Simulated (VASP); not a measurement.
# HC5 in VASP: a series of runs, part 2 of 2

VASP 6.6.1. Earlier steps stand in the parts before.

### 3 Single point, PBE

The input, INCAR:

```
ALGO = Normal ; DIPOL = 0.5 0.5 0.500
EDIFF = 1E-6 ; ENCUT = 520
GGA = PE ; GGA_COMPAT = False
IDIPOL = 3 ; ISIF = 2
ISMEAR = 0 ; LASPH = True
LCHARG = False ; LDIPOL = True
LREAL = False ; LWAVE = False
NBANDS = 60 ; NELM = 120
NELMDL = -8 ; PREC = Accurate
SIGMA = 0.03
```

The input, KPOINTS:

```
k-points
0
Gamma
  6 10 1
```

The input, POSCAR:

```
HC5
1.0
    5.0510420376      0.0000000000      0.0000000000
    0.0000000000      2.5255209687      0.0000000000
    0.0000000000      0.0000000000     24.1565586443
C H
20 4
Direct
   -0.0892197785      0.0000000000      0.3365237975
    0.5892197785      1.0000000000      0.3365237975
    0.5178111469      0.5000000000      0.3701036613
   -0.0178111469      0.5000000000      0.3701036613
    0.2500000000      0.5000000000      0.4038568015
    0.7500000000      0.5000000000      0.4111523042
    0.7500000000      1.0000000000      0.4464032787
    0.2500000000      1.0000000000      0.4424720371
    0.5000119387      0.0000000000      0.4815306032
   -0.0000119387      0.0000000000      0.4815306032
    0.0000119400      0.5000000000      0.5184693980
    0.4999880600      0.5000000000      0.5184693980
    0.7500000000      0.5000000000      0.5575279638
    0.2500000000      0.5000000000      0.5535967228
    0.2500000000      0.0000000000      0.5888476966
    0.7500000000      0.0000000000      0.5961431981
    0.0178111465      0.0000000000      0.6298963386
    0.4821888535      0.0000000000      0.6298963386
    0.4107802267      0.5000000000      0.6634762012
    0.0892197733      0.5000000000      0.6634762012
    0.4956287970      0.5000000000      0.7054285322
    0.0043712030      0.5000000000      0.7054285322
   -0.0043712036      0.0000000000      0.2945714668
    0.5043712036      1.0000000000      0.2945714668
```

Potentials or basis: VASP PAW PBE potentials, release 64 (C, H).

Started as:

```sh
$ cat potpaw_PBE.64/C/POTCAR potpaw_PBE.64/H/POTCAR > POTCAR
$ mpirun -np 1 vasp_std > vasp.out
```

OUTCAR:

```text
EDIFF = 1E-6
   ENCUT = 520
   GGA = PE
   ISIF = 2
   ISMEAR = 0
   LASPH = True
   LREAL = False
   NELM = 120
   NELMDL = -8
   PREC = Accurate

 ion  position               nearest neighbor table
   1  0.911  0.000  0.337-  23 1.10   4 1.54   4 1.54   2 1.62
   2  0.589  0.000  0.337-  24 1.10   3 1.54   3 1.54   1 1.62
   3  0.518  0.500  0.370-   6 1.54   2 1.54   2 1.54   5 1.58
   4  0.982  0.500  0.370-   6 1.54   1 1.54   1 1.54   5 1.58
   5  0.250  0.500  0.404-   8 1.57   8 1.57   3 1.58   4 1.58
   6  0.750  0.500  0.411-   7 1.52   7 1.52   3 1.54   4 1.54
[... 12 lines left out ...]
  19  0.411  0.500  0.663-  21 1.10  18 1.54  18 1.54  20 1.62
  20  0.089  0.500  0.663-  22 1.10  17 1.54  17 1.54  19 1.62
  21  0.496  0.500  0.705-  19 1.10
  22  0.004  0.500  0.705-  20 1.10
  23  0.996  0.000  0.295-   1 1.10
  24  0.504  0.000  0.295-   2 1.10

  LATTYP: Found a simple orthorhombic cell.
 ALAT       =     2.5255209687
 B/A-ratio  =     2.0000000397
 C/A-ratio  =     9.5649804312

  Lattice vectors:

 A1 = (   0.0000000000,  -2.5255209687,   0.0000000000)
 A2 = (   5.0510420376,   0.0000000000,   0.0000000000)
 A3 = (   0.0000000000,   0.0000000000,  24.1565586443)

Analysis of symmetry for initial positions (statically):
=====================================================================
 Subroutine PRICEL returns:
 Original cell was already a primitive cell.

 Routine SETGRP: Setting up the symmetry group for a
 simple orthorhombic supercell.

 Subroutine GETGRP returns: Found  8 space group operations
 (whereof  2 operations were pure point group operations)
 out of a pool of  8 trial point group operations.

The static configuration has the point symmetry C_1h.
 The point group associated with its full space group is D_2h.

Analysis of symmetry for dynamics (positions and initial velocities):
=====================================================================
 Subroutine PRICEL returns:
 Original cell was already a primitive cell.

 Routine SETGRP: Setting up the symmetry group for a
 simple orthorhombic supercell.

 Subroutine GETGRP returns: Found  8 space group operations
 (whereof  2 operations were pure point group operations)
 out of a pool of  8 trial point group operations.

The dynamic configuration has the point symmetry C_1h.
 The point group associated with its full space group is D_2h.

 Subroutine INISYM returns: Found  8 space group operations
 (whereof  2 operations are pure point group operations),
 and found     1 'primitive' translations

----------------------------------------------------------------------------------------

                                     Primitive cell

  volume of cell :     308.1534

  direct lattice vectors                    reciprocal lattice vectors
     5.051042038  0.000000000  0.000000000     0.197978950  0.000000000  0.000000000
     0.000000000  2.525520969  0.000000000     0.000000000  0.395957908  0.000000000
     0.000000000  0.000000000 24.156558644     0.000000000  0.000000000  0.041396625

  length of vectors
     5.051042038  2.525520969 24.156558644     0.197978950  0.395957908  0.041396625
[... 105 lines left out ...]
  0.500000  0.500000  0.000000      1.000000
   k-points           NKPTS =     24   k-points in BZ     NKDIM =     24   number of bands    NBANDS=     60
   number of dos      NEDOS =    301   number of ions     NIONS =     24
   total plane-waves  NPLWV = 144000
   dimension x,y,z NGX =    40 NGY =   20 NGZ =  180
   dimension x,y,z NGXF=    80 NGYF=   40 NGZF=  360
   ions per type =              20   4
   NGX,Y,Z   is equivalent  to a cutoff of  13.17, 13.17, 12.39 a.u.
   NGXF,Y,Z  is equivalent  to a cutoff of  26.33, 26.33, 24.78 a.u.
 SYSTEM =  unknown system
   PREC   = accura    normal or accurate (medium, high low for compatibility)
   ISTART =      0    job   : 0-new  1-cont  2-samecut
   ICHARG =      2    charge: 1-file 2-atom 10-const
   ISPIN  =      1    spin polarized calculation?
   LNONCOLLINEAR =      F non collinear calculations
   LSORBIT =      F    spin-orbit coupling
   LASPH  =      T    aspherical Exc in radial PAW
   ENCUT  =  520.0 eV  38.22 Ry    6.18 a.u.   9.39  4.70 44.92*2*pi/ulx,y,z
   NELM   =    120;   NELMIN=  2; NELMDL= -8     # of ELM steps
   EDIFF  = 0.1E-05   stopping-criterion for ELM
   LREAL  =      F    real-space projection
   EDIFFG = 0.1E-04   stopping-criterion for IOM
   NSW    =      0    number of steps for IOM
   IBRION =     -1    ionic relax: 0-MD 1-quasi-New 2-CG
   NFREE  =      0    steps in history (QN), initial steepest desc. (CG)
   ISIF   =      2    stress and relaxation
   ISYM   =      2    0-nonsym 1-usesym 2-fastsym
   POTIM  = 0.5000    time-step for ionic-motion
   TEBEG  =    0.0;   TEEND  =   0.0 temperature during run
   PSTRESS=    0.0 pullay stress
   NELECT =      84.0000    total number of electrons
   NUPDOWN=      -1.0000    fix difference up-down
   EMIN   =  10.00;   EMAX   =-10.00  energy-range for DOS
   EFERMI =   0.00;   METHOD = LEGACY
   ISMEAR =     0;   SIGMA  =   0.03  broadening in eV -4-tet -1-fermi 0-gaus
   EFERMI_NEDOS =   21; number of points for ismear=-14 and -15
   IALGO  =     38    algorithm
   IMIX   =      4    mixing-type and parameters
     AMIX     =   0.40;   BMIX     =  1.00
     AMIX_MAG =   1.60;   BMIX_MAG =  1.00
  volume/ion in A,a.u.               =      12.84        86.65
  Fermi-wavevector in a.u.,A,eV,Ry     =   1.061481  2.005908 15.330256  1.126742
  Thomas-Fermi vector in A             =   2.196899
   LORBIT       =      0    0 simple, 1 ext, 2 COOP (PROOUT), +10 PAW based schemes
   GGA     = PE    functional components
   LHFCALC =     F    Hartree Fock is set to
   AEXX    =    0.0000 exact exchange contribution
   IVDW    =     0    specifies the selected vdW correction
   LEPSILON=     F    determine dielectric tensor
   LRPA    =     F    only Hartree local field effects (RPA)
 non-spin polarized calculation
 Gauss-broadening in eV      SIGMA  =   0.03
  energy-cutoff  :      520.00
  volume of cell :      308.15
 maximum number of plane-waves:      8365
 NGX is ok and might be reduce to    40

 number of electron      84.0000004 magnetization

 dipolmoment           0.000000      0.000000     -0.000000 electrons x Angstroem

 Free energy of the ion-electron system (eV)
  ---------------------------------------------------
  ext. energy  EPLUGINS =         0.00000000
  ---------------------------------------------------
  free energy    TOTEN  =      -195.31565651 eV

  energy without entropy =     -195.31565651  energy(sigma->0) =     -195.31565651

 E-fermi :   1.0849     XC(G=0):  -6.0211

 val. band max:        0.9104595017   @ k =   0.0000   0.0000   0.0000
 cond. band min:       4.1604559422   @ k =   0.0000   0.0000   0.0000
 fundamental gap:      3.2499964404
 Fermi energy:         1.0849043721

 k-point     1 :       0.0000    0.0000    0.0000
  band No.  band energies     occupation
      1     -19.5698      2.00000
      2     -18.8307      2.00000
      3     -17.5145      2.00000
      4     -15.6465      2.00000
      5     -15.0136      2.00000
      6     -14.9794      2.00000
[... 1357 lines left out ...]
     53       9.4702      0.00000
     54       9.4702      0.00000
 [bands above 54 left out]

------------------------ aborting loop because EDIFF is reached ----------------------------------------

 vacuum level on the upper side and lower side of the slab       (xc-potential included)        -0.122        -0.122

  FORCE on cell =-STRESS in cart. coord.  units (eV):
  Direction    XX          YY          ZZ          XY          YZ          ZX
  --------------------------------------------------------------------------------------
  -------------------------------------------------------------------------------------
  Total       -7.7098173      2.0634815      0.3904410      0.0000000      0.0000000      0.0000000
  in kB      -40.0855310     10.7286266      2.0300139      0.0000000      0.0000000      0.0000000
  external PRESSURE =      -9.1089635 kB  Pullay stress =       0.0000000 kB

 VOLUME and BASIS-vectors are now :
 -----------------------------------------------------------------------------
  energy-cutoff  :      520.00
  volume of cell :      308.15
      direct lattice vectors                 reciprocal lattice vectors
     5.051042038  0.000000000  0.000000000     0.197978950  0.000000000  0.000000000
     0.000000000  2.525520969  0.000000000     0.000000000  0.395957908  0.000000000
     0.000000000  0.000000000 24.156558644     0.000000000  0.000000000  0.041396625

 POSITION                                       TOTAL-FORCE (eV/Angst)
 -----------------------------------------------------------------------------------
      4.60039      0.00000      8.12926         0.002321      0.000000     -0.012003
      2.97617      0.00000      8.12926        -0.002321      0.000000     -0.012003
      2.61549      1.26276      8.94043        -0.027262      0.000000     -0.000517
      4.96108      1.26276      8.94043         0.027262     -0.000000     -0.000517
      1.26276      1.26276      9.75579         0.000000      0.000000     -0.014580
      3.78828      1.26276      9.93202         0.000000     -0.000000      0.010439
[... 16 lines left out ...]
      5.02896      0.00000      7.11583         0.007471      0.000000     -0.019136
      2.54760      0.00000      7.11583        -0.007471      0.000000     -0.019136
 -----------------------------------------------------------------------------------
    total drift:                               -0.000000     -0.000000     -0.000041

  FREE ENERGIE OF THE ION-ELECTRON SYSTEM (eV)
  ---------------------------------------------------
  free  energy   TOTEN  =      -195.3156565114 eV

  energy  without entropy=     -195.3156565114  energy(sigma->0) =     -195.31565651

 vacuum level on the upper side and lower side of the slab         4.866         4.866
```

It took 17 min on 1 thread of Oxide Virtual Turin-like, shared host; peak memory 0.52 GiB.

Results:

* Free energy: -195.3157 eV
* Largest force: 0.027 eV/Å
* Band gap on the k mesh: 3.25 eV

Forces in eV/Å, atoms in the order of the input:
```
C    0.002  0.000 -0.012
C   -0.002  0.000 -0.012
C   -0.027  0.000 -0.001
C    0.027  0.000 -0.001
C    0.000  0.000 -0.015
C    0.000  0.000  0.010
C    0.000  0.000 -0.004
C    0.000  0.000  0.004
C   -0.014  0.000  0.000
C    0.014  0.000  0.000
C   -0.014  0.000  0.000
C    0.014  0.000  0.000
C    0.000  0.000 -0.004
C    0.000  0.000  0.004
C    0.000  0.000 -0.010
C    0.000  0.000  0.015
C   -0.027  0.000  0.001
C    0.027  0.000  0.001
C    0.002  0.000  0.012
C   -0.002  0.000  0.012
H    0.007  0.000  0.019
H   -0.007  0.000  0.019
H    0.007  0.000 -0.019
H   -0.007  0.000 -0.019
```
